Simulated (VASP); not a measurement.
Al16CN15 (a cell with a defect), 32 atoms in the cell. The cell holds a defect, 32 atoms: a = 6.260 Å, b = 6.260 Å, c = 10.035 Å, α = 90.00°, β = 90.00°, γ = 120.00°. 

| Quantity | Value |
| --- | --- |
| Program | VASP 6.6.1 |
| Task | single point |
| Functional | PBE0 |
| Potentials or basis | VASP PAW PBE potentials, release 64 (Al, N, C) |
| Cutoff | 520 eV |
| k mesh | 1 × 1 × 1, shifted |
| Occupations | fermi-dirac, width 0.01 eV |
| Spin | no spin polarisation |
| Dipole correction | no |
| Grid for exact exchange (PRECFOCK) | Fast |
| Charge | -1 |
| Further INCAR settings | LREAL = Auto; ALGO = Normal; EDIFF = 1e-06; NBANDS = 86; NELECT = 128.0 |
| Share of exact exchange | 0.25 |

Potentials or basis: VASP PAW PBE potentials, release 64 (Al, N, C).

Launch:

```sh
$ cat potpaw_PBE.64/Al/POTCAR potpaw_PBE.64/N/POTCAR potpaw_PBE.64/C/POTCAR > POTCAR
$ cp INCAR.step1 INCAR
$ mpirun -np 1 vasp_std > vasp.out
$ cp INCAR.step2 INCAR
$ mpirun -np 1 vasp_std > vasp.out
```

Hardware: 1 thread of Intel(R) Xeon(R) Processor (Emerald Rapids), on a shared host.

Task: Estimate the wall time of this run.

Result: It took 25 min on 1 thread of Intel(R) Xeon(R) Processor (Emerald Rapids), with other jobs on the host, peak memory 0.52 GiB. Counts: k points 1.
